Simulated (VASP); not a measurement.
Here is a VASP 6.6.1 calculation.

INCAR

```
ALGO = Normal
EDIFF = 1E-6
ENCUT = 600
GGA = PE
GGA_COMPAT = F
ISIF = 2
ISMEAR = 0
LASPH = T
LCHARG = F
LREAL = F
LWAVE = F
NBANDS = 33
NELM = 120
PREC = Accurate
SIGMA = 0.15
```

File KPOINTS:

```
k-points
0
Gamma
  3 3 2
```

Contents of POSCAR:

```
BeSn2S3
1.0
    5.2702638942      0.0000000000      0.0000000000
   -2.6351319471      4.5641824170      0.0000000000
    0.0000000000      0.0000000000      7.5001993354
Be Sn S
1 2 3
Direct
    0.0000000000      0.0000000000      0.5000000000
    0.0000000000      0.0000000000      0.8096183529
    0.0000000000      0.0000000000      0.1903816471
    0.5000000000      0.0000000000      0.5000000000
    0.0000000000      0.5000000000      0.5000000000
    0.5000000000      0.5000000000      0.5000000000
```

Potentials or basis: VASP PAW PBE potentials, release 64 (Be, Sn_d, S).

Command:

```console
$ cat potpaw_PBE.64/Be/POTCAR potpaw_PBE.64/Sn_d/POTCAR potpaw_PBE.64/S/POTCAR > POTCAR
$ mpirun -np 1 vasp_std > vasp.out
```

**Question.** What does it give for the pressure?

**Answer.** -0.4 GPa.

**Question.** Predict the band gap on the k mesh.

**Answer.** Zero (bands 24 and 25 overlap by 0.76 eV).

Stress tensor (GPa, compression positive):
```
-0.49  0.00  0.00
 0.00 -0.49  0.00
 0.00  0.00 -0.19
```

Caveat: the k points lie up to 0.46 Å⁻¹ apart, too coarse for converged energies and pressures of a metal; semilocal functionals underestimate gaps, and a narrow one can read as zero; spin-orbit coupling is left out, which moves the levels of the heavy elements.

The PBE single point behind this (6 atoms in its input) took 42 s of wall time on one MPI rank of Intel Xeon 8481C. The host was shared with other jobs.
